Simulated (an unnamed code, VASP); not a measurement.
SnSe2 in VASP and in the unnamed code

```
Sn Se
1.0
     3.87355    0.00000    0.00000
    -1.93677    3.35459    0.00000
     0.00000    0.00000   30.06503
Sn Se
1 2
Direct
  0.00000 0.00000 0.29935
  0.33333 0.66667 0.35129
  0.66667 0.33333 0.24741
```

Change from the starting cell: hydrostatic strain +1.0%.

Alike in both runs: task single point; functional HSE06; k mesh 6 × 6 × 1; no spin polarisation.

|  | VASP | unnamed code |
| --- | --- | --- |
| version | VASP 6.6.1 | unnamed code |
| potentials or method | VASP PAW PBE potentials, release 64 (Sn_d, Se) | plane waves, PAW |
| plane-wave cutoff (eV) | 400 | 420 |
| occupations | gaussian, width 0.01 eV | fixed |
| valence electrons in the cell | 26 | 46 |

```csv
,VASP,unnamed code,unnamed code less VASP
gap on the k mesh at the Fermi level (eV),1.54,1.53,-0.009
rms of the force components (eV/Å),0.086,0.079,-0.0076
```

Atom by atom the forces differ by 0.008 eV/Å (rms over components). VASP's potentials hold 26 valence electrons a cell and the unnamed code's 46, so a difference there can come from the potentials and not from the codes. The unnamed code's warnings: stress exchange threshold loose, stress scf threshold loose.

How long it took:

|  | VASP | unnamed code |
| --- | --- | --- |
| wall time | not given | 47 s |
| run on | 1 core | 2 threads |
| processor | Intel Xeon Platinum 8259CL (Skylake/Cascade Lake) | AMD EPYC 7R13 (Zen 3) |
| GPUs | none | 1 NVIDIA H100 GPU |
| launch command | `mpirun -np 1 vasp_std > vasp.out` | not recorded |

Each time is that of a single run on a host shared with other jobs, which can slow it. A run may also have computed things that aren't shown. The unnamed code was a development build. These times show the scale of the cost.
